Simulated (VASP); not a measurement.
Write the native input for VASP 6.6.1 that does the following.

```
Task                   : single point
Functional             : PBEsol
Potentials or basis    : VASP PAW PBE potentials, release 64 (Co, N, C)
Cutoff                 : 600 eV
k mesh                 : 11 × 11 × 11
Occupations            : fermi-dirac, width 0.05 eV
Spin                   : collinear spin, ferromagnetic start
Starting moments       : [2.0, 0.0, 0.0] μB
Hubbard terms          : Co d U = 8.0 eV
Dipole correction      : no
Further INCAR settings : ALGO = Normal; EDIFF = 1e-06; NBANDS = 20
```

The structure of CoCN lies in POSCAR:

```
CoCN
1.0
    1.4019882300      0.8094382820      3.6070378002
   -1.4019882300      0.8094382820      3.6070378002
    0.0000000000     -1.6188765640      3.6070378002
Co N C
1 1 1
Direct
    0.0025050000      0.0025050000      0.0025050000
    0.5618340000      0.5618340000      0.5618340000
    0.4448776700      0.4448776700      0.4448776700
```

These files were run (other wordings do the same):

INCAR

```
  PREC = Accurate
  ENCUT = 600
  EDIFF = 1E-6
  ISMEAR = -1
  SIGMA = 0.05
  LREAL = F
  LASPH = T
  NELM = 200
  ALGO = Normal
  ISIF = 2
  LWAVE = F
  LCHARG = F
  ISPIN = 2
  MAGMOM = 2 0 0
  LORBIT = 11
  LMAXMIX = 4
  LDAU = T
  LDAUTYPE = 2
  LDAUL = 2 -1 -1
  LDAUU = 8 0 0
  LDAUJ = 0 0 0
  LDAUPRINT = 1
  GGA = PS
  NBANDS = 20
  GGA_COMPAT = F
```

KPOINTS

```
Automatic mesh
0
Gamma
  11 11 11
```

Potentials or basis: VASP PAW PBE potentials, release 64 (Co, N, C).

Run with:

```bash
$ cat potpaw_PBE.64/Co/POTCAR potpaw_PBE.64/N/POTCAR potpaw_PBE.64/C/POTCAR > POTCAR
$ mpirun -np 1 vasp_std > vasp.out
```

It gave:

```json
{
  "Pressure": "13.7 GPa",
  "Largest force": "6.288 eV/Å",
  "Band gap on the k mesh": "0.49 eV (least direct gap 0.54 eV)",
  "Net moment": "2.00 μB per cell",
  "Site moments": "Co +1.93; N +0.06; C +0.03 μB",
  "Valence electrons inside the program's atomic spheres": "Co 8.69; N 3.84; C 2.48"
}
```

Caveat: the stress differs along the axes, from -5 to 23 GPa; the PAW data sets were made with another functional, which shifts forces and pressure a little; a cell with one magnetic atom can't hold antiferromagnetic order, which such compounds often take.

Wall time 3.9 min on 1 thread of Oxide Virtual Turin-like Processor (shared host), peak memory 0.27 GiB.
